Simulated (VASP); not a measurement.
# BaZrO3 (Pm-3m) in VASP: a series of runs

The runs below take BaZrO3 through single point, with LDA.

All numbers are computed with VASP 6.6.1; they aren't measurements. Logs are shortened: lines on timing, memory, paths and dates and some standing lists are left out, and cuts for length are marked.

## 1. The cell of the first run

The structure is cubic, space group Pm-3m (No. 221). The conventional cell has a = 4.148 Å, b = 4.148 Å, c = 4.148 Å, α = 90.00°, β = 90.00°, γ = 90.00°. Within 3.9 Å of Ba (site symmetry m-3m) lie 12 O at 2.93 Å and 8 Zr at 3.59 Å. Within 2.7 Å of O (site symmetry 4/mmm) lie 2 Zr at 2.07 Å. Zr (site symmetry m-3m) has 6 O at 2.07 Å within 2.7 Å.

## 2. Single point, LDA

INCAR

```
PREC     = Accurate       # precision mode
ENCUT    = 600            # plane-wave cutoff, eV
EDIFF    = 1E-6           # SCF threshold, eV
ISMEAR   = 0              # smearing method
SIGMA    = 0.02           # smearing width, eV
LREAL    = F              # projectors in reciprocal space
LASPH    = T              # aspherical terms in the spheres
NELM     = 120            # most SCF steps
ALGO     = Normal         # electronic algorithm
ISIF     = 2              # what is computed and relaxed
LWAVE    = F              # write WAVECAR
LCHARG   = F              # write CHGCAR
NBANDS   = 28             # bands
GGA_COMPAT= F
```

KPOINTS

```
regular mesh
0
Gamma
  6 6 6
```

POSCAR

```
BaZrO3
1.0
    4.1475222324      0.0000000000      0.0000000000
    0.0000000000      4.1475222324      0.0000000000
    0.0000000000      0.0000000000      4.1475222324
Ba O Zr
1 3 1
Direct
    0.0000000000      0.0000000000      0.0000000000
    0.5000000000      0.5000000000      0.0000000000
    0.0000000000      0.5000000000      0.5000000000
    0.5000000000      0.0000000000      0.5000000000
    0.5000000000      0.5000000000      0.5000000000
```

Potentials or basis: VASP PAW LDA potentials, release 64 (Ba_sv, O, Zr_sv).

The run is started by

```bash
$ cat potpaw_LDA.64/Ba_sv/POTCAR potpaw_LDA.64/O/POTCAR potpaw_LDA.64/Zr_sv/POTCAR > POTCAR
$ mpirun -np 1 vasp_std > vasp.out
```

OUTCAR:

```text
PREC = Accurate
   ENCUT = 600
   EDIFF = 1E-6
   ISMEAR = 0
   LREAL = F
   LASPH = T
   NELM = 120
   ISIF = 2

 ion  position               nearest neighbor table
   1  0.000  0.000  0.000-   2 2.93   3 2.93   4 2.93   3 2.93   4 2.93   2 2.93   3 2.93   3 2.93
                             2 2.93   4 2.93   4 2.93   2 2.93   5 3.59   5 3.59   5 3.59   5 3.59
   2  0.500  0.500  0.000-   5 2.07   5 2.07   1 2.93   1 2.93   1 2.93   1 2.93
   3  0.000  0.500  0.500-   5 2.07   5 2.07   1 2.93   1 2.93   1 2.93   1 2.93
   4  0.500  0.000  0.500-   5 2.07   5 2.07   1 2.93   1 2.93   1 2.93   1 2.93
   5  0.500  0.500  0.500-   2 2.07   3 2.07   4 2.07   2 2.07   4 2.07   3 2.07   1 3.59   1 3.59
                             1 3.59   1 3.59   1 3.59   1 3.59   1 3.59   1 3.59

  LATTYP: Found a simple cubic cell.
 ALAT       =     4.1475222324

  Lattice vectors:

 A1 = (   4.1475222324,   0.0000000000,   0.0000000000)
 A2 = (   0.0000000000,   4.1475222324,   0.0000000000)
 A3 = (   0.0000000000,   0.0000000000,   4.1475222324)

Analysis of symmetry for initial positions (statically):
=====================================================================
 Subroutine PRICEL returns:
 Original cell was already a primitive cell.

 Routine SETGRP: Setting up the symmetry group for a
 simple cubic supercell.

 Subroutine GETGRP returns: Found 48 space group operations
 (whereof 48 operations were pure point group operations)
 out of a pool of 48 trial point group operations.

The static configuration has the point symmetry O_h .

Analysis of symmetry for dynamics (positions and initial velocities):
=====================================================================
 Subroutine PRICEL returns:
 Original cell was already a primitive cell.

 Routine SETGRP: Setting up the symmetry group for a
 simple cubic supercell.

 Subroutine GETGRP returns: Found 48 space group operations
 (whereof 48 operations were pure point group operations)
 out of a pool of 48 trial point group operations.

The dynamic configuration has the point symmetry O_h .

 Subroutine INISYM returns: Found 48 space group operations
 (whereof 48 operations are pure point group operations),
 and found     1 'primitive' translations

----------------------------------------------------------------------------------------

                                     Primitive cell

  volume of cell :      71.3454

  direct lattice vectors                    reciprocal lattice vectors
     4.147522232  0.000000000  0.000000000     0.241107809  0.000000000  0.000000000
     0.000000000  4.147522232  0.000000000     0.000000000  0.241107809  0.000000000
     0.000000000  0.000000000  4.147522232     0.000000000  0.000000000  0.241107809

  length of vectors
     4.147522232  4.147522232  4.147522232     0.241107809  0.241107809  0.241107809

  position of ions in fractional coordinates (direct lattice)
     0.000000000  0.000000000  0.000000000
     0.500000000  0.500000000  0.000000000
     0.000000000  0.500000000  0.500000000
     0.500000000  0.000000000  0.500000000
     0.500000000  0.500000000  0.500000000

  ion indices of the primitive-cell ions
   primitive index   ion index
                 1           1
                 2           2
                 3           3
                 4           4
                 5           5

----------------------------------------------------------------------------------------

 KPOINTS: regular mesh

Automatic generation of k-mesh.
 Grid dimensions read from file:
 generate k-points for:    6    6    6

 Generating k-lattice:

  Cartesian coordinates                     Fractional coordinates (reciprocal lattice)
     0.040184635  0.000000000  0.000000000     0.166666667  0.000000000  0.000000000
     0.000000000  0.040184635  0.000000000     0.000000000  0.166666667  0.000000000
     0.000000000  0.000000000  0.040184635     0.000000000  0.000000000  0.166666667

  Length of vectors
     0.040184635  0.040184635  0.040184635

  Shift w.r.t. Gamma in fractional coordinates (k-lattice)
     0.000000000  0.000000000  0.000000000

 Subroutine IBZKPT returns following result:
 ===========================================

 Found     20 irreducible k-points:

 Following reciprocal coordinates:
            Coordinates               Weight
  0.000000  0.000000  0.000000      1.000000
  0.166667  0.000000  0.000000      6.000000
  0.333333  0.000000  0.000000      6.000000
  0.500000  0.000000  0.000000      3.000000
  0.166667  0.166667  0.000000     12.000000
  0.333333  0.166667  0.000000     24.000000
[... 12 lines left out ...]
  0.500000  0.500000  0.333333      6.000000
  0.500000  0.500000  0.500000      1.000000
   k-points           NKPTS =     20   k-points in BZ     NKDIM =     20   number of bands    NBANDS=     28
   number of dos      NEDOS =    301   number of ions     NIONS =      5
   total plane-waves  NPLWV =  46656
   dimension x,y,z NGX =    36 NGY =   36 NGZ =   36
   dimension x,y,z NGXF=    72 NGYF=   72 NGZF=   72
   ions per type =               1   3   1
   NGX,Y,Z   is equivalent  to a cutoff of  14.43, 14.43, 14.43 a.u.
   NGXF,Y,Z  is equivalent  to a cutoff of  28.86, 28.86, 28.86 a.u.
 SYSTEM =  unknown system
   PREC   = accura    normal or accurate (medium, high low for compatibility)
   ISTART =      0    job   : 0-new  1-cont  2-samecut
   ICHARG =      2    charge: 1-file 2-atom 10-const
   ISPIN  =      1    spin polarized calculation?
   LNONCOLLINEAR =      F non collinear calculations
   LSORBIT =      F    spin-orbit coupling
   LASPH  =      T    aspherical Exc in radial PAW
   ENCUT  =  600.0 eV  44.10 Ry    6.64 a.u.   8.28  8.28  8.28*2*pi/ulx,y,z
   NELM   =    120;   NELMIN=  2; NELMDL= -5     # of ELM steps
   EDIFF  = 0.1E-05   stopping-criterion for ELM
   LREAL  =      F    real-space projection
   EDIFFG = 0.1E-04   stopping-criterion for IOM
   NSW    =      0    number of steps for IOM
   IBRION =     -1    ionic relax: 0-MD 1-quasi-New 2-CG
   NFREE  =      0    steps in history (QN), initial steepest desc. (CG)
   ISIF   =      2    stress and relaxation
   ISYM   =      2    0-nonsym 1-usesym 2-fastsym
   POTIM  = 0.5000    time-step for ionic-motion
   TEBEG  =    0.0;   TEEND  =   0.0 temperature during run
   PSTRESS=    0.0 pullay stress
   NELECT =      40.0000    total number of electrons
   NUPDOWN=      -1.0000    fix difference up-down
   EMIN   =  10.00;   EMAX   =-10.00  energy-range for DOS
   EFERMI =   0.00;   METHOD = LEGACY
   ISMEAR =     0;   SIGMA  =   0.02  broadening in eV -4-tet -1-fermi 0-gaus
   EFERMI_NEDOS =   21; number of points for ismear=-14 and -15
   IALGO  =     38    algorithm
   IMIX   =      4    mixing-type and parameters
     AMIX     =   0.40;   BMIX     =  1.00
     AMIX_MAG =   1.60;   BMIX_MAG =  1.00
  volume/ion in A,a.u.               =      14.27        96.29
  Fermi-wavevector in a.u.,A,eV,Ry     =   1.349914  2.550968 24.793459  1.822268
  Thomas-Fermi vector in A             =   2.477462
   LORBIT       =      0    0 simple, 1 ext, 2 COOP (PROOUT), +10 PAW based schemes
   GGA     = CA    functional components
   LHFCALC =     F    Hartree Fock is set to
   AEXX    =    0.0000 exact exchange contribution
   IVDW    =     0    specifies the selected vdW correction
   LEPSILON=     F    determine dielectric tensor
   LRPA    =     F    only Hartree local field effects (RPA)
 non-spin polarized calculation
 Gauss-broadening in eV      SIGMA  =   0.02
  energy-cutoff  :      600.00
  volume of cell :       71.35
 maximum number of plane-waves:      2408
 NGX is ok and might be reduce to    36
   NGX = 17   NGY = 17   NGZ = 17

 number of electron      39.9999990 magnetization

 Free energy of the ion-electron system (eV)
  ---------------------------------------------------
  ext. energy  EPLUGINS =         0.00000000
  ---------------------------------------------------
  free energy    TOTEN  =       -45.74521533 eV

  energy without entropy =      -45.74521533  energy(sigma->0) =      -45.74521533

 E-fermi :   3.9597     XC(G=0): -11.3936

 val. band max:        3.7009467217   @ k =   0.5000   0.5000   0.5000
 cond. band min:       6.8341851681   @ k =   0.0000   0.0000   0.0000
 fundamental gap:      3.1332384465
 Fermi energy:         3.9596892948

 k-point     1 :       0.0000    0.0000    0.0000
  band No.  band energies     occupation
      1     -42.7663      2.00000
      2     -21.3418      2.00000
      3     -21.1511      2.00000
      4     -21.1511      2.00000
      5     -21.1511      2.00000
      6     -12.4086      2.00000
[... 20 lines left out ...]
     27      11.5368      0.00000
     28      11.5368      0.00000

 k-point     2 :       0.1667    0.0000    0.0000
  band No.  band energies     occupation
      1     -42.7653      2.00000
      2     -21.4222      2.00000
      3     -21.1489      2.00000
      4     -21.1489      2.00000
      5     -21.1258      2.00000
      6     -12.4299      2.00000
[... 20 lines left out ...]
     27      11.5392      0.00000
     28      12.0646      0.00000

 k-point     3 :       0.3333    0.0000    0.0000
  band No.  band energies     occupation
      1     -42.7632      2.00000
      2     -21.5657      2.00000
      3     -21.1445      2.00000
      4     -21.1445      2.00000
      5     -21.0855      2.00000
      6     -12.5686      2.00000
[... 20 lines left out ...]
     27      11.5386      0.00000
     28      11.7492      0.00000

 k-point     4 :       0.5000    0.0000    0.0000
  band No.  band energies     occupation
      1     -42.7622      2.00000
      2     -21.6327      2.00000
      3     -21.1423      2.00000
      4     -21.1423      2.00000
      5     -21.0670      2.00000
      6     -12.6434      2.00000
[... 454 lines left out ...]
     27      12.1112      0.00000
     28      12.8477      0.00000

 k-point    19 :       0.5000    0.5000    0.3333
  band No.  band energies     occupation
      1     -42.7551      2.00000
      2     -21.4230      2.00000
      3     -21.4230      2.00000
      4     -21.3518      2.00000
      5     -21.1946      2.00000
      6     -11.3773      2.00000
[... 20 lines left out ...]
     27      12.3912      0.00000
     28      13.2184      0.00000

 k-point    20 :       0.5000    0.5000    0.5000
  band No.  band energies     occupation
      1     -42.7540      2.00000
      2     -21.4198      2.00000
      3     -21.4198      2.00000
      4     -21.4198      2.00000
      5     -21.1836      2.00000
      6     -11.0490      2.00000
[... 20 lines left out ...]
     27      13.0854      0.00000
     28      13.0854      0.00000

------------------------ aborting loop because EDIFF is reached ----------------------------------------

  FORCE on cell =-STRESS in cart. coord.  units (eV):
  Direction    XX          YY          ZZ          XY          YZ          ZX
  --------------------------------------------------------------------------------------
  -------------------------------------------------------------------------------------
  Total        0.5908219      0.5908219      0.5908219     -0.0000000      0.0000000     -0.0000000
  in kB       13.2678629     13.2678629     13.2678629     -0.0000000      0.0000000     -0.0000000
  external PRESSURE =      13.2678629 kB  Pullay stress =       0.0000000 kB

 VOLUME and BASIS-vectors are now :
 -----------------------------------------------------------------------------
  energy-cutoff  :      600.00
  volume of cell :       71.35
      direct lattice vectors                 reciprocal lattice vectors
     4.147522232  0.000000000  0.000000000     0.241107809  0.000000000  0.000000000
     0.000000000  4.147522232  0.000000000     0.000000000  0.241107809  0.000000000
     0.000000000  0.000000000  4.147522232     0.000000000  0.000000000  0.241107809

 POSITION                                       TOTAL-FORCE (eV/Angst)
 -----------------------------------------------------------------------------------
      0.00000      0.00000      0.00000         0.000000      0.000000      0.000000
      2.07376      2.07376      0.00000         0.000000      0.000000      0.000000
      0.00000      2.07376      2.07376         0.000000      0.000000      0.000000
      2.07376      0.00000      2.07376         0.000000      0.000000      0.000000
      2.07376      2.07376      2.07376         0.000000      0.000000      0.000000
 -----------------------------------------------------------------------------------
    total drift:                                0.000000      0.000000      0.000000

  FREE ENERGIE OF THE ION-ELECTRON SYSTEM (eV)
  ---------------------------------------------------
  free  energy   TOTEN  =       -45.7452153338 eV

  energy  without entropy=      -45.7452153338  energy(sigma->0) =      -45.74521533
```

Run time: 34 s. Hardware: 1 thread of Intel Xeon (Emerald Rapids), shared host; peak memory 0.2 GiB.

Results:

| Property | Result |
| --- | --- |
| Free energy | -45.7452 eV |
| Pressure | 1.3 GPa |
| Band gap on the k mesh | 3.13 eV (least direct gap 3.31 eV) |

Levels at points of the mesh, in eV from the valence-band top:
```csv
k point,band 16,band 17,band 18,band 19,band 20,band 21,band 22,band 23,band 24,band 25
"(0.00, 0.00, 0.00)",-1.05,-1.05,-0.18,-0.18,-0.18,3.13,3.13,3.13,4.55,4.55
"(0.50, 0.00, 0.00)",-1.82,-1.81,-1.81,-0.40,-0.40,3.62,5.86,5.86,6.45,6.74
"(0.50, 0.50, 0.00)",-2.56,-0.93,-0.93,-0.70,-0.08,5.83,5.83,6.57,6.66,7.88
"(0.50, 0.50, 0.50)",-2.57,-2.57,0.00,0.00,0.00,6.04,6.04,6.04,7.25,7.25
```

Caveat: spin-orbit coupling is left out, which moves the levels of the heavy elements. A k mesh can miss the band edges.

[end of part 1 of 2]
